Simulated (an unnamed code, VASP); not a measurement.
## Zr in VASP and in the unnamed code

File INCAR:

```
PREC     = Accurate       # precision mode
ENCUT    = 520            # plane-wave cutoff, eV
EDIFF    = 1E-6           # SCF threshold, eV
ISMEAR   = -1             # smearing method
SIGMA    = 0.1            # smearing width, eV
LREAL    = False          # projectors in reciprocal space
LASPH    = True           # aspherical terms in the spheres
NELM     = 80             # most SCF steps
ALGO     = Normal         # electronic algorithm
ISIF     = 2              # what is computed and relaxed
LWAVE    = False          # write WAVECAR
LCHARG   = True           # write CHGCAR
GGA      = CA             # functional
LELF     = True           # ELF
LVHAR    = True         
NBANDS   = 19             # bands
```

Contents of KPOINTS:

```
Automatic mesh
0
Gamma
  19 19 10
```

POSCAR

```
Zr
1.0
    3.1439658570      0.0000000000      0.0000000000
   -1.5719829285      2.7227543008      0.0000000000
    0.0000000000      0.0000000000      5.0894642375
Zr
2
Direct
    0.3333333333      0.6666666667      0.2500000000
    0.6666666667      0.3333333333      0.7500000000
```

Input for the unnamed code:

```yaml
crystal:
  lattice:
    - [3.143965857, 0.0, 0.0]
    - [-1.5719829285, 2.7227543008, 0.0]
    - [0.0, 0.0, 5.0894642375]
  atoms:
    - { symbol: Zr, position: [0.3333333333, 0.6666666667, 0.25] }
    - { symbol: Zr, position: [0.6666666667, 0.3333333333, 0.75] }
hamiltonian:
  xc: lda
  pseudopotentials:
    kind: paw
    paw:
      Zr: "pseudopotentials/Zr.paw"
basis:
  ecutwfc: 420
  fft_grid_basis: typed
kpoints:
  mp_grid: { grid: [19, 19, 10], shift: [0, 0, 0] }
magnetization:
  spin_polarized: false
scf:
  occupations: { method: fermi_dirac, width: 0.1 }
  lower_state_search: "off"
output:
  stress: true
```

Alike in both runs: task single point; functional LDA; k mesh 19 × 19 × 10; occupations fermi-dirac, width 0.1 eV; no spin polarisation.

|  | VASP | unnamed code |
| --- | --- | --- |
| version | VASP 6.6.1 | unnamed code |
| potentials or method | VASP PAW LDA potentials, release 64 (Zr_sv), cutoff 520 eV | plane waves (420 eV) with PAW, scalar-relativistic |
| valence electrons in the cell | 24 | 24 |

```csv
,VASP,unnamed code,unnamed code less VASP
pressure (GPa),0.1,0.0,-0.10
"traceless stress, the component that is largest in VASP (GPa)",0.09,0.05,-0.038
```

LDA's correlation is that of Perdew and Zunger in VASP and of Perdew and Wang (1992) in the unnamed code.

Cost of the runs:

- unnamed code: 3.4 s of wall time on 2 threads of an Arm Neoverse V2, started by `dft run input.yaml --threads 2 --pin off --max-ram 5120MiB --backend cpu --events-out ev --progress --plain --runs-dir out`.

Each run was timed once on a host shared with other jobs, which can slow it. A run may also have computed things that aren't shown. The unnamed code was a development build.
